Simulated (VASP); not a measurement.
# LaGeRh2 (P1) in VASP: single point with PBE

Aim: the single point of LaGeRh2 with PBE.

All numbers are computed with VASP 6.6.1; they aren't measurements. Logs are shortened: lines on timing, memory, paths and dates and some standing lists are left out, and cuts for length are marked.

**1. The cell of the first run**

The typed cell holds 4 atoms: a = 4.357 Å, b = 4.037 Å, c = 5.597 Å, α = 73.20°, β = 68.34°, γ = 93.10°.

**2. Single point, PBE**

INCAR

```
  ALGO = Normal
  EDIFF = 1E-6
  ENCUT = 410
  GGA = PE
  GGA_COMPAT = False
  ISIF = 2
  ISMEAR = -1
  LASPH = True
  LCHARG = True
  LELF = True
  LMAXMIX = 6
  LREAL = False
  LVHAR = True
  LWAVE = False
  NBANDS = 36
  NELM = 200
  PREC = Accurate
  SIGMA = 0.1
```

KPOINTS

```
k-points
0
Gamma
  4 4 3
```

POSCAR

```
LaGeRh2
1.0
   -0.1134780000      4.3557310000      0.0029960000
    4.0340680000     -0.1134780000      0.1142510000
    1.8164820000      2.1173550000     -4.8524190000
Ge La Rh
1 1 2
Direct
    0.5864835886      0.6184964879      0.7479265387
    0.9667593799      0.0628957787      0.9832434744
    0.7630567715      0.2306327912      0.4801026344
    0.2119085234      0.7570302247      0.4884692229
```

Potentials or basis: VASP PAW PBE potentials, release 64 (Ge_d, La, Rh_pv).

Started as:

```bash
cat potpaw_PBE.64/Ge_d/POTCAR potpaw_PBE.64/La/POTCAR potpaw_PBE.64/Rh_pv/POTCAR > POTCAR
mpirun -np 1 vasp_std > vasp.out
```

OUTCAR:

```text
EDIFF = 1E-6
   ENCUT = 410
   GGA = PE
   ISIF = 2
   ISMEAR = -1
   LASPH = True
   LREAL = False
   NELM = 200
   PREC = Accurate

 ion  position               nearest neighbor table
   1  0.586  0.618  0.748-   3 2.40   3 2.43   4 2.51   4 2.54   2 3.01   2 3.13   2 3.22
   2  0.967  0.063  0.983-   3 2.88   1 3.01   4 3.11   1 3.13   3 3.16   4 3.20   1 3.22   4 3.32
                             4 3.32   3 3.44   3 3.50
   3  0.763  0.231  0.480-   1 2.40   1 2.43   4 2.81   4 2.83   2 2.88   4 2.97   2 3.16   4 3.29
                             2 3.44   2 3.50
   4  0.212  0.757  0.488-   1 2.51   1 2.54   3 2.81   3 2.83   3 2.97   2 3.11   2 3.20   3 3.29
                             2 3.32   2 3.32

  LATTYP: Found a triclinic cell.
 ALAT       =     5.6841998154
 B/A-ratio  =     1.7287038940
 C/A-ratio  =     0.7665476439
 COS(alpha) =     0.0006923474
 COS(beta)  =     0.4030854331
 COS(gamma) =     0.8441925945

  Lattice vectors:

 A1 = (  -1.9299600000,   2.2383760000,   4.8554150000)
 A2 = (   0.2876260000,   0.0075430000,   9.8220850000)
 A3 = (  -0.1134780000,   4.3557310000,   0.0029960000)

Analysis of symmetry for initial positions (statically):
=====================================================================
 Subroutine PRICEL returns:
 Original cell was already a primitive cell.

 Routine SETGRP: Setting up the symmetry group for a
 triclinic supercell.

 Subroutine GETGRP returns: Found  1 space group operations
 (whereof  1 operations were pure point group operations)
 out of a pool of  2 trial point group operations.

The static configuration has the point symmetry C_1 .

Analysis of symmetry for dynamics (positions and initial velocities):
=====================================================================
 Subroutine PRICEL returns:
 Original cell was already a primitive cell.

 Routine SETGRP: Setting up the symmetry group for a
 triclinic supercell.

 Subroutine GETGRP returns: Found  1 space group operations
 (whereof  1 operations were pure point group operations)
 out of a pool of  2 trial point group operations.

The dynamic configuration has the point symmetry C_1 .

 Subroutine INISYM returns: Found  1 space group operations
 (whereof  1 operations are pure point group operations),
 and found     1 'primitive' translations
[... 94 lines left out ...]
   LNONCOLLINEAR =      F non collinear calculations
   LSORBIT =      F    spin-orbit coupling
   LASPH  =      T    aspherical Exc in radial PAW
   ENCUT  =  410.0 eV  30.13 Ry    5.49 a.u.   7.19  6.67  9.24*2*pi/ulx,y,z
   NELM   =    200;   NELMIN=  2; NELMDL= -5     # of ELM steps
   EDIFF  = 0.1E-05   stopping-criterion for ELM
   LREAL  =      F    real-space projection
   EDIFFG = 0.1E-04   stopping-criterion for IOM
   NSW    =      0    number of steps for IOM
   IBRION =     -1    ionic relax: 0-MD 1-quasi-New 2-CG
   NFREE  =      0    steps in history (QN), initial steepest desc. (CG)
   ISIF   =      2    stress and relaxation
   ISYM   =      2    0-nonsym 1-usesym 2-fastsym
   POTIM  = 0.5000    time-step for ionic-motion
   TEBEG  =    0.0;   TEEND  =   0.0 temperature during run
   PSTRESS=    0.0 pullay stress
   NELECT =      55.0000    total number of electrons
   NUPDOWN=      -1.0000    fix difference up-down
   EMIN   =  10.00;   EMAX   =-10.00  energy-range for DOS
   EFERMI =   0.00;   METHOD = LEGACY
   ISMEAR =    -1;   SIGMA  =   0.10  broadening in eV -4-tet -1-fermi 0-gaus
   EFERMI_NEDOS =   21; number of points for ismear=-14 and -15
   IALGO  =     38    algorithm
   IMIX   =      4    mixing-type and parameters
     AMIX     =   0.40;   BMIX     =  1.00
     AMIX_MAG =   1.60;   BMIX_MAG =  1.00
  volume/ion in A,a.u.               =      21.54       145.36
  Fermi-wavevector in a.u.,A,eV,Ry     =   1.409601  2.663760 27.034450  1.986976
  Thomas-Fermi vector in A             =   2.531641
   LORBIT       =      0    0 simple, 1 ext, 2 COOP (PROOUT), +10 PAW based schemes
   GGA     = PE    functional components
   LHFCALC =     F    Hartree Fock is set to
   AEXX    =    0.0000 exact exchange contribution
   IVDW    =     0    specifies the selected vdW correction
   LEPSILON=     F    determine dielectric tensor
   LRPA    =     F    only Hartree local field effects (RPA)
 non-spin polarized calculation
  energy-cutoff  :      410.00
  volume of cell :       86.16
 maximum number of plane-waves:      1634
 NGX is ok and might be reduce to    30
   NGX = 15   NGY = 13   NGZ = 19

 number of electron      55.0000011 magnetization

 Free energy of the ion-electron system (eV)
  ---------------------------------------------------
  ext. energy  EPLUGINS =         0.00000000
  ---------------------------------------------------
  free energy    TOTEN  =       -25.79379518 eV

  energy without entropy =      -25.70909609  energy(sigma->0) =      -25.75144564

 E-fermi :   8.0188     XC(G=0): -11.1733

 val. band max:        7.9651115428   @ k =  -0.2500   0.0000   0.3333
 cond. band min:       8.0619824407   @ k =   0.2500  -0.0000   0.0000
 fundamental gap:      0.0968708979
 Fermi energy:         8.0187889696

 k-point     1 :       0.0000    0.0000    0.0000
  band No.  band energies     occupation
      1     -37.9271      2.00000
      2     -37.7945      2.00000
      3     -37.7893      2.00000
      4     -37.6173      2.00000
      5     -37.6096      2.00000
      6     -37.5259      2.00000
[... 925 lines left out ...]
     35      10.6037      0.00000
     36      10.6826      0.00000

 [... further k-points ...]

------------------------ aborting loop because EDIFF is reached ----------------------------------------

  FORCE on cell =-STRESS in cart. coord.  units (eV):
  Direction    XX          YY          ZZ          XY          YZ          ZX
  --------------------------------------------------------------------------------------
  -------------------------------------------------------------------------------------
  Total        0.7196276     -1.7053943     -2.5182927      1.0628940     -0.0235944      0.9607474
  in kB       13.3819724    -31.7129873    -46.8293941     19.7652498     -0.4387537     17.8657630
  external PRESSURE =     -21.7201363 kB  Pullay stress =       0.0000000 kB

 VOLUME and BASIS-vectors are now :
 -----------------------------------------------------------------------------
  energy-cutoff  :      410.00
  volume of cell :       86.16
      direct lattice vectors                 reciprocal lattice vectors
    -0.113478000  4.355731000  0.002996000     0.003583312  0.229606108  0.101530116
     4.034068000 -0.113478000  0.114251000     0.245386931  0.006327878  0.094620705
     1.816482000  2.117355000 -4.852419000     0.005779888  0.000290755 -0.203792233

 POSITION                                       TOTAL-FORCE (eV/Angst)
 -----------------------------------------------------------------------------------
      3.78710      4.06800     -3.55683         0.313798     -0.197971      0.444861
      1.93006      6.28568     -4.76103        -0.535037     -0.127219     -0.272853
      1.71590      4.31405     -2.30102         0.392636     -0.194714      0.197469
      3.91716      1.87137     -2.28313        -0.171397      0.519904     -0.369476
 -----------------------------------------------------------------------------------
    total drift:                                0.000577     -0.000570     -0.001026

  FREE ENERGIE OF THE ION-ELECTRON SYSTEM (eV)
  ---------------------------------------------------
  free  energy   TOTEN  =       -25.7937951818 eV

  energy  without entropy=      -25.7090960900  energy(sigma->0) =      -25.75144564
```

stdout:

```text
POSCAR found type information on POSCAR GeLaRh
 POSCAR found :  3 types and       4 ions
 scaLAPACK will be used
 LDA part: xc-table for (Slater+PW92), standard interpolation
 POSCAR, INCAR and KPOINTS ok, starting setup
 FFT: planning ... GRIDC
 FFT: planning ... GRID_SOFT
 FFT: planning ... GRID
 WAVECAR not read
 entering main loop
```

Run time: 1.7 min. Hardware: 1 thread of Intel Xeon 8481C, shared host; peak memory 0.22 GiB.

What came out:

- Free energy: -25.7938 eV
- Pressure: -2.2 GPa
- Largest force: 0.660 eV/Å
- Band gap on the k mesh: zero (an odd number of electrons rules out a gap without spin polarisation)

Forces in eV/Å, atoms in the order of the input:
```
Ge   0.314 -0.198  0.445
La  -0.535 -0.127 -0.273
Rh   0.393 -0.195  0.197
Rh  -0.171  0.520 -0.369
```

Levels at points of the mesh, in eV from the Fermi level:
```csv
k point,band 26,band 27,band 28,band 29,band 30,band 31
"(0.00, 0.00, 0.00)",-0.44,0.05,0.23,0.50,0.81,1.41
"(0.50, 0.00, 0.00)",-1.30,-1.01,-0.24,0.28,1.15,2.15
"(0.00, 0.50, 0.00)",-1.29,-0.90,-0.16,0.16,1.02,2.18
"(0.50, 0.50, 0.00)",-0.99,-0.58,0.18,0.95,1.07,2.03
```

Caveat: the k points lie up to 0.43 Å⁻¹ apart, too coarse for converged energies and pressures of a metal; spin-orbit coupling is left out, which moves the levels of the heavy elements.

The gap in the log of VASP goes by the Fermi energy; the results here count the filled bands.